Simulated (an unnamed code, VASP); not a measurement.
# Two plane-wave programs on Os

```
CELL_PARAMETERS angstrom
4.90943 0.00000 0.00000
0.00000 4.90943 0.00000
0.00000 0.00000 4.90943
ATOMIC_POSITIONS crystal
Os 0.50000 0.50000 0.50000
Os 0.00000 0.00000 0.00000
Os 0.25000 0.00000 0.50000
Os 0.50000 0.25000 0.00000
Os 0.50000 0.75000 0.00000
Os 0.75000 0.00000 0.50000
Os 0.00000 0.50000 0.75000
Os 0.00000 0.50000 0.25000
```

Alike in both runs: functional PBE; k mesh 8 × 8 × 8; occupations gaussian, width 0.1 eV; no spin polarisation.

The unnamed code relaxed the structure, and its values are those at the end. VASP's run is a single point on that final structure, the one shown.

|  | VASP | unnamed code |
| --- | --- | --- |
| version | VASP 6.6.1 | unnamed code |
| potentials or method | VASP PAW PBE potentials, release 64 (Os) | scalar-relativistic, plane waves, PAW |
| plane-wave cutoff (eV) | 520 | 420 |
| valence electrons in the cell | 64 | 128 |

|  | VASP | unnamed code | unnamed code less VASP |
| --- | --- | --- | --- |
| gap on the k mesh at the Fermi level (eV) | none | none | - |
| pressure (GPa) | 0.0 | 0.0 | -0.04 |

A gap of «none» marks a metal or a gap that the smearing closes. VASP's potentials hold 64 valence electrons a cell and the unnamed code's 128, so a difference there can come from the potentials and not from the codes.

Neither program's run includes spin-orbit coupling.
